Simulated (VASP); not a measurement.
# Zr (P6_3/mmc) in VASP: a series of runs

Runs on Zr. Level: BLYP. Tasks: single point.

Program: VASP 6.6.1. These are calculated values, not measurements. Logs are shortened: lines on timing, memory, paths and dates and some standing lists are left out, and cuts for length are marked.

## Step 1: The cell of the first run

The structure is hexagonal, space group P6_3/mmc (No. 194). Conventional cell: a = 3.269 Å, b = 3.269 Å, c = 5.221 Å, α = 90.00°, β = 90.00°, γ = 120.00°. Zr (site symmetry -6m2) has 12 Zr at 3.22 to 3.27 Å within 4.2 Å.

## Step 2: Single point, BLYP, non-collinear spin, typed start, spin-orbit coupling

Contents of INCAR:

```
SYSTEM = Zr
PREC     = Accurate       ! precision mode
ENCUT    = 520            ! plane-wave cutoff, eV
EDIFF    = 1E-7           ! SCF threshold, eV
ISMEAR   = -1             ! smearing method
SIGMA    = 0.05           ! smearing width, eV
LREAL    = .False.        ! projectors in reciprocal space
LASPH    = .True.         ! aspherical terms in the spheres
NELM     = 150            ! most SCF steps
ALGO     = Normal         ! electronic algorithm
ISIF     = 2              ! what is computed and relaxed
LWAVE    = .False.        ! write WAVECAR
LCHARG   = .False.        ! write CHGCAR
MAGMOM   = 0 0 1 0 0 1    ! initial moments
LORBIT   = 11             ! projections on sites
LSORBIT  = .True.         ! spin-orbit coupling
GGA_COMPAT= .False.      
LORBMOM  = .True.       
LMAXMIX  = 4              ! l up to which the mixer works
GGA      = B5             ! functional
ALDAX    = 1.0          
AGGAX    = 1.0          
AGGAC    = 1.0          
ALDAC    = 0.0          
NBANDS   = 36             ! bands
```

Contents of KPOINTS:

```
regular mesh
0
Gamma
  11 11 6
  0 0 0
```

Contents of POSCAR:

```
Zr
1.0
    3.2691499476      0.0000000000      0.0000000000
   -1.6345749738      2.8311669034      0.0000000000
    0.0000000000      0.0000000000      5.2206534148
Zr
2
Direct
    0.3333333333      0.6666666667      0.2500000000
    0.6666666667      0.3333333333      0.7500000000
```

Potentials or basis: VASP PAW PBE potentials, release 64 (Zr_sv).

The run is started by

```console
> cat potpaw_PBE.64/Zr_sv/POTCAR > POTCAR
> mpirun -np 1 vasp_ncl > vasp.out
```

OUTCAR:

```text
SYSTEM = Zr
   PREC = Accurate
   ENCUT = 520
   EDIFF = 1E-7
   ISMEAR = -1
   LREAL = .False.
   LASPH = .True.
   NELM = 150
   ISIF = 2
   LORBIT = 11
   LSORBIT = .True.
   GGA = B5

 ion  position               nearest neighbor table
   1  0.333  0.667  0.250-   2 3.22   2 3.22   2 3.22   2 3.22   2 3.22   2 3.22
   2  0.667  0.333  0.750-   1 3.22   1 3.22   1 3.22   1 3.22   1 3.22   1 3.22

  LATTYP: Found a hexagonal cell.
 ALAT       =     3.2691499476
 C/A-ratio  =     1.5969452299

  Lattice vectors:

 A1 = (   3.2691499476,   0.0000000000,   0.0000000000)
 A2 = (  -1.6345749738,   2.8311669034,   0.0000000000)
 A3 = (   0.0000000000,   0.0000000000,   5.2206534148)

Analysis of symmetry for initial positions (statically):
=====================================================================
 Subroutine PRICEL returns:
 Original cell was already a primitive cell.

 Routine SETGRP: Setting up the symmetry group for a
 hexagonal supercell.

 Subroutine GETGRP returns: Found 24 space group operations
 (whereof 12 operations were pure point group operations)
 out of a pool of 24 trial point group operations.

The static configuration has the point symmetry D_3d.
 The point group associated with its full space group is D_6h.

Analysis of symmetry for dynamics (positions and initial velocities):
=====================================================================
 Subroutine PRICEL returns:
 Original cell was already a primitive cell.

 Routine SETGRP: Setting up the symmetry group for a
 hexagonal supercell.

 Subroutine GETGRP returns: Found 24 space group operations
 (whereof 12 operations were pure point group operations)
 out of a pool of 24 trial point group operations.

The dynamic configuration has the point symmetry D_3d.
 The point group associated with its full space group is D_6h.

Analysis of structural, dynamic, and magnetic symmetry:
=====================================================================
 Subroutine PRICEL returns:
 Original cell was already a primitive cell.

 Routine SETGRP: Setting up the symmetry group for a
 hexagonal supercell.

 Subroutine GETGRP returns: Found 12 space group operations
 (whereof  6 operations were pure point group operations)
 out of a pool of 24 trial point group operations.

[... 1117 lines left out ...]
     -0.00000      1.88744      1.30516        -0.000000      0.000000      0.000000
      1.63457      0.94372      3.91549         0.000000     -0.000000      0.000000
 -----------------------------------------------------------------------------------
    total drift:                                0.000000     -0.000000      0.000000

  FREE ENERGIE OF THE ION-ELECTRON SYSTEM (eV)
  ---------------------------------------------------
  free  energy   TOTEN  =       -14.8093117933 eV

  energy  without entropy=      -14.7932455394  energy(sigma->0) =      -14.80127867

 orbital moment (x)

 # of ion     p       d       tot
 ----------------------------------------
  1         0.000  -0.000  -0.000
  2        -0.000  -0.000  -0.000
 ----------------------------------------
            0.000  -0.000  -0.000

 orbital moment (y)

 # of ion     p       d       tot
 ----------------------------------------
  1         0.000   0.000   0.000
  2        -0.000   0.000   0.000
 ----------------------------------------
           -0.000   0.000   0.000

 orbital moment (z)

 # of ion     p       d       tot
 ----------------------------------------
  1        -0.000   0.000   0.000
  2        -0.000   0.000   0.000
 ----------------------------------------
           -0.000   0.000   0.000

 Spin-Orbit-Coupling matrix elements

 Ion:    1  E_soc:     -0.1435318
 l=   1
     0.0000000    -0.0231161    -0.0231990
    -0.0231161     0.0000000    -0.0231161
    -0.0231990    -0.0231161     0.0000000
 l=   2
     0.0000000    -0.0001407     0.0000000    -0.0001407    -0.0006608
    -0.0001407     0.0000000    -0.0004897    -0.0001317    -0.0001407
     0.0000000    -0.0004897     0.0000000    -0.0004897     0.0000000
    -0.0001407    -0.0001317    -0.0004897     0.0000000    -0.0001407
    -0.0006608    -0.0001407     0.0000000    -0.0001407     0.0000000
 l=   3
     0.0000000     0.0000000     0.0000000     0.0000000     0.0000000     0.0000000     0.0000000
     0.0000000     0.0000000     0.0000000     0.0000000     0.0000000     0.0000000     0.0000000
     0.0000000     0.0000000     0.0000000     0.0000000     0.0000000     0.0000000     0.0000000
     0.0000000     0.0000000     0.0000000     0.0000000     0.0000000     0.0000000     0.0000000
     0.0000000     0.0000000     0.0000000     0.0000000     0.0000000     0.0000000     0.0000000
     0.0000000     0.0000000     0.0000000     0.0000000     0.0000000     0.0000000     0.0000000
     0.0000000     0.0000000     0.0000000     0.0000000     0.0000000     0.0000000     0.0000000

 Ion:    2  E_soc:     -0.1435318
 l=   1
     0.0000000    -0.0231161    -0.0231990
    -0.0231161     0.0000000    -0.0231161
    -0.0231990    -0.0231161     0.0000000
 l=   2
     0.0000000    -0.0001407     0.0000000    -0.0001407    -0.0006608
    -0.0001407     0.0000000    -0.0004897    -0.0001317    -0.0001407
     0.0000000    -0.0004897     0.0000000    -0.0004897     0.0000000
    -0.0001407    -0.0001317    -0.0004897     0.0000000    -0.0001407
    -0.0006608    -0.0001407     0.0000000    -0.0001407     0.0000000
 l=   3
     0.0000000     0.0000000     0.0000000     0.0000000     0.0000000     0.0000000     0.0000000
     0.0000000     0.0000000     0.0000000     0.0000000     0.0000000     0.0000000     0.0000000
     0.0000000     0.0000000     0.0000000     0.0000000     0.0000000     0.0000000     0.0000000
     0.0000000     0.0000000     0.0000000     0.0000000     0.0000000     0.0000000     0.0000000
     0.0000000     0.0000000     0.0000000     0.0000000     0.0000000     0.0000000     0.0000000
     0.0000000     0.0000000     0.0000000     0.0000000     0.0000000     0.0000000     0.0000000
     0.0000000     0.0000000     0.0000000     0.0000000     0.0000000     0.0000000     0.0000000

 total charge

# of ion       s       p       d       tot
------------------------------------------
    1        2.230   5.950   1.646   9.826
    2        2.230   5.950   1.646   9.826
--------------------------------------------------
tot          4.460  11.901   3.292  19.652

 magnetization (x)

# of ion       s       p       d       tot
------------------------------------------
    1        0.000   0.000   0.000   0.000
    2       -0.000   0.000   0.000  -0.000
--------------------------------------------------
tot          0.000   0.000   0.000   0.000

 magnetization (y)

# of ion       s       p       d       tot
------------------------------------------
    1       -0.000   0.000  -0.000  -0.000
    2        0.000   0.000  -0.000  -0.000
--------------------------------------------------
tot          0.000   0.000  -0.000  -0.000

 magnetization (z)

# of ion       s       p       d       tot
------------------------------------------
    1       -0.000  -0.000  -0.000  -0.000
    2       -0.000  -0.000  -0.000  -0.000
--------------------------------------------------
tot         -0.000  -0.000  -0.000  -0.000
```

OSZICAR:

```text
N       E                     dE             d eps       ncg     rms          rms(c)
DAV:   1     0.246393777903E+03    0.24639E+03   -0.12493E+04  6056   0.133E+03
DAV:   2     0.490843801019E+01   -0.24149E+03   -0.23301E+03  6956   0.409E+02
DAV:   3    -0.140936189331E+02   -0.19002E+02   -0.18335E+02 10048   0.813E+01
DAV:   4    -0.151110347461E+02   -0.10174E+01   -0.10126E+01  8432   0.194E+01
DAV:   5    -0.151620230485E+02   -0.50988E-01   -0.50966E-01  8840   0.322E+00    0.142E+01
DAV:   6    -0.148488109666E+02    0.31321E+00   -0.10112E+00  6516   0.847E+00    0.555E+00
DAV:   7    -0.147964488426E+02    0.52362E-01   -0.50013E-01  7704   0.509E+00    0.314E+00
DAV:   8    -0.148050595616E+02   -0.86107E-02   -0.40990E-02  7792   0.134E+00    0.977E-01
DAV:   9    -0.148076762912E+02   -0.26167E-02   -0.52863E-03  6972   0.652E-01    0.547E-01
DAV:  10    -0.148092333568E+02   -0.15571E-02   -0.55017E-03  7644   0.755E-01    0.922E-02
DAV:  11    -0.148093028623E+02   -0.69506E-04   -0.23541E-04  7860   0.133E-01    0.321E-02
DAV:  12    -0.148093061181E+02   -0.32558E-05   -0.13611E-05  8792   0.274E-02    0.185E-02
DAV:  13    -0.148093114629E+02   -0.53448E-05   -0.14939E-05  7032   0.294E-02    0.435E-03
DAV:  14    -0.148093117203E+02   -0.25745E-06   -0.40679E-07  8192   0.446E-03    0.176E-03
DAV:  15    -0.148093117933E+02   -0.72918E-07   -0.49969E-08  4268   0.190E-03
   1 F= -.14809312E+02 E0= -.14801279E+02  d E =-.160663E-01  mag=     0.0000     0.0000     0.0000
```

It took 3.4 min on 1 thread of Intel Xeon Platinum 8488C (Sapphire Rapids), shared host; peak memory 0.36 GiB.

Results:

| Quantity | Value |
| --- | --- |
| Free energy | -14.8093 eV |
| Pressure | 0.1 GPa |
| Net moment | 0.00 μB per cell |
| Valence electrons inside the program's atomic spheres | Zr 9.83 |

Moments on the atoms (μB; x, y, z):
```
Zr  0.00 0.00 0.00
Zr  0.00 0.00 0.00
```

Caveat: the PAW data sets were made with another functional, which shifts forces and pressure a little.

## Step 3: Single point, BLYP, collinear spin

Contents of INCAR:

```
PREC = Accurate ; ENCUT = 500
EDIFF = 1E-6 ; ISMEAR = -1
SIGMA = 0.1 ; LREAL = False
LASPH = True ; NELM = 200
ALGO = Normal ; ISIF = 2
LWAVE = False ; LCHARG = False
ISPIN = 2 ; MAGMOM = 1 1
LORBIT = 11 ; LMAXMIX = 4
GGA = B5 ; ALDAX = 1.0
AGGAX = 1.0 ; AGGAC = 1.0
ALDAC = 0.0 ; NBANDS = 23
GGA_COMPAT = False
```

Contents of KPOINTS:

```
regular mesh
0
Gamma
  6 6 3
```

POSCAR is that of step 2.

Potentials or basis: VASP PAW PBE potentials, release 64 (Zr_sv).

The run is started by

```console
> cat potpaw_PBE.64/Zr_sv/POTCAR > POTCAR
> mpirun -np 1 vasp_std > vasp.out
```

Wall time 48 s (1 thread of Intel Xeon (Emerald Rapids), shared host); peak memory 0.18 GiB.

The run converged. Its results:

```
Free energy                                           : -14.6542 eV
Pressure                                              : 0.6 GPa
Band gap on the k mesh                                : zero (filled and empty bands overlap)
Net moment                                            : 0.00 μB per cell
Valence electrons inside the program's atomic spheres : Zr 9.83
```

Stress tensor (GPa, compression positive):
```
0.68 0.00 0.00
0.00 0.68 0.00
0.00 0.00 0.38
```

Levels at points of the mesh, in eV from the Fermi level:
Spin up:
| k point | band 9 | band 10 | band 11 | band 12 | band 13 | band 14 | band 15 | band 16 |
| --- | --- | --- | --- | --- | --- | --- | --- | --- |
| (0.00, 0.00, 0.00) | -5.41 | -2.88 | 0.82 | 0.82 | 0.93 | 1.24 | 1.46 | 1.46 |
| (0.50, 0.00, 0.00) | -2.40 | -2.39 | -1.99 | -0.12 | 0.52 | 0.76 | 1.39 | 4.59 |
Spin down:
```csv
k point,band 8,band 9,band 10,band 11,band 12,band 13,band 14,band 15,band 16,band 17
"(0.00, 0.00, 0.00)",-26.47,-5.41,-2.88,0.82,0.82,0.93,1.24,1.46,1.46,2.02
"(0.50, 0.00, 0.00)",-26.57,-2.40,-2.39,-1.99,-0.12,0.52,0.76,1.39,4.59,4.94
```

Caveat: the k points lie up to 0.40 Å⁻¹ apart, too coarse for converged energies and pressures of a metal; the PAW data sets were made with another functional, which shifts forces and pressure a little.
